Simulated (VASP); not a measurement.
A run of VASP 6.6.1 is set up as follows.

POSCAR

```
NiO2
1.0
    2.7987818650      0.0000000000      0.0000000000
   -1.3993909325      2.4238161948      0.0000000000
    0.0000000000      0.0000000000      4.6182730000
Ni O
1 2
Direct
    0.0000000000      0.0000000000      0.5000000000
    0.6666666700      0.3333333300      0.7060390000
    0.3333333300      0.6666666700      0.2939610000
```

File INCAR.step1:

```
PREC = Accurate ; ENCUT = 770
ISMEAR = 0 ; SIGMA = 0.1
LREAL = False ; LASPH = True
NELM = 120 ; GGA = PE
ALGO = Normal ; EDIFF = 1E-5
LWAVE = True ; LCHARG = False
GGA_COMPAT = False ; IBRION = 2
ISIF = 3 ; EDIFFG = -0.005
NELMIN = 4 ; NSW = 100
```

Contents of INCAR.step2:

```
PREC = Accurate ; ENCUT = 770
EDIFF = 1E-7 ; ISMEAR = 0
SIGMA = 0.1 ; LREAL = False
LASPH = True ; NELM = 120
ALGO = Normal ; ISIF = 3
LWAVE = False ; LCHARG = False
METAGGA = R2SCAN ; LMIXTAU = True
IBRION = 2 ; NSW = 90
EDIFFG = -0.04 ; ISTART = 1
GGA_COMPAT = False ; NELMIN = 4
```

KPOINTS

```
Automatic mesh
0
Gamma
  6 6 4
```

Potentials or basis: VASP PAW PBE potentials, release 64 (Ni_sv_GW, O).

Command:

```sh
$ cat potpaw_PBE.64/Ni_sv_GW/POTCAR potpaw_PBE.64/O/POTCAR > POTCAR
$ cp INCAR.step1 INCAR
$ mpirun -np 1 vasp_std > vasp.out
$ cp INCAR.step2 INCAR
$ mpirun -np 1 vasp_std > vasp.out
```

(1) Estimate the space group after relaxing (to 0.1 Å).

(2) Predict the band gap on the k mesh.

(3) What does it give for the relaxed volume?

## Answers

(1) P-3m1 (No. 164).

(2) 1.53 eV (least direct gap 1.94 eV).

(3) 10.25 Å³/atom.

Caveat: the k points lie up to 0.43 Å⁻¹ apart in the final cell; the PAW data sets were made with another functional, which shifts forces and pressure a little; the run has no spin polarisation.

Time and hardware: the r2SCAN cell relaxation behind this (3 atoms in its input) took 38 min of wall time on one MPI rank of AMD EPYC 7R43 (Zen 3). The host was shared, so the time is rough.
